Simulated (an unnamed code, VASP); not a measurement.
Given: the input of a run of VASP 6.6.1 on BN.

Contents of INCAR:

```
ALGO = Normal
EDIFF = 1E-7
EDIFFG = -0.01
ENCUT = 910
GGA = RE
GGA_COMPAT = F
IBRION = 2
ISIF = 3
ISMEAR = -1
LASPH = T
LCHARG = F
LREAL = F
LWAVE = F
NELM = 120
NELMIN = 4
NSW = 60
PREC = Accurate
SIGMA = 0.05
```

File KPOINTS:

```
k-points
0
Gamma
  12 12 4
```

The input POSCAR:

```
BN
1.0
    2.4982400000      0.0000000000      0.0000000000
   -1.2491200000      2.1635393048      0.0000000000
    0.0000000000      0.0000000000      6.6357000000
N B
2 2
Direct
    0.6666666667      0.3333333333      0.2500000000
    0.3333333333      0.6666666667      0.7500000000
    0.6666666667      0.3333333333      0.7500000000
    0.3333333333      0.6666666667      0.2500000000
```

Potentials or basis: VASP PAW PBE potentials, release 64 (N_h, B_h).

The run is started by

```console
$ cat potpaw_PBE.64/N_h/POTCAR potpaw_PBE.64/B_h/POTCAR > POTCAR
$ mpirun -np 1 vasp_std > vasp.out
```

**Question.** Set up the same calculation for the unnamed code. Potentials there: unnamed-code PAW.

**Answer.** As run (the cutoff follows the program's own potentials):

input.yaml

```yaml
crystal:
  lattice:
    - [2.49824, 0.0, 0.0]
    - [-1.24912, 2.1635393048, 0.0]
    - [0.0, 0.0, 6.6357]
  atoms:
    - { symbol: "N", position: [0.6666666667, 0.3333333333, 0.25] }
    - { symbol: "N", position: [0.3333333333, 0.6666666667, 0.75] }
    - { symbol: B, position: [0.6666666667, 0.3333333333, 0.75] }
    - { symbol: B, position: [0.3333333333, 0.6666666667, 0.25] }
hamiltonian:
  xc: revpbe
  pseudopotentials: { kind: paw }
kpoints:
  mp_grid: { grid: [12, 12, 4] }
scf:
  occupations: { method: fermi_dirac, width: 0.05 }
output:
  forces: true
  stress: true
relax:
  f_tol: 0.01
  max_steps: 40
  cell: { stress_tol: 0.05 }
```

Potentials or basis: unnamed-code PAW.

Launch:

```bash
$ dft run input.yaml --threads 2 --pin off --max-ram 5632MiB --backend cpu --events-out ev --progress --plain --runs-dir out
```

Both were run:

|  | VASP | unnamed code | unnamed code less VASP |
| --- | --- | --- | --- |
| relaxed volume (Å³/atom) | 10.09 | 14.14 | +4.053 |
| relaxed cell length with the largest relative difference (Å) | 7.346 | 10.273 | +2.9272 |

VASP's potentials were made for PBE, not for revPBE. One of these differences is far larger than is usual between the two programs; its cause wasn't traced.

Noted on VASP's run: the cutoff is short for stress, so the pressure is rough. Noted on the unnamed code's run: the volume moved by over 15 %; the plane-wave basis is chosen anew once the cell has moved, so the energies of steps on either side of that aren't comparable.

How long it took:

|  | VASP | unnamed code |
| --- | --- | --- |
| wall time | not given | 72 s |
| run on | 1 core | 2 threads |
| processor | Intel Xeon 6975P-C (Granite Rapids) | Intel Xeon at 2.5 GHz (Skylake/Cascade Lake) |
| launch command | `mpirun -np 1 vasp_std > vasp.out` | `dft run input.yaml --threads 2 --pin off --max-ram 5632MiB --backend cpu --events-out ev --progress --plain --runs-dir out` |

Each run was timed once on a host shared with other jobs, which can slow it. The unnamed code's time covers its whole relaxation, of 38 steps. The unnamed code was a development build.
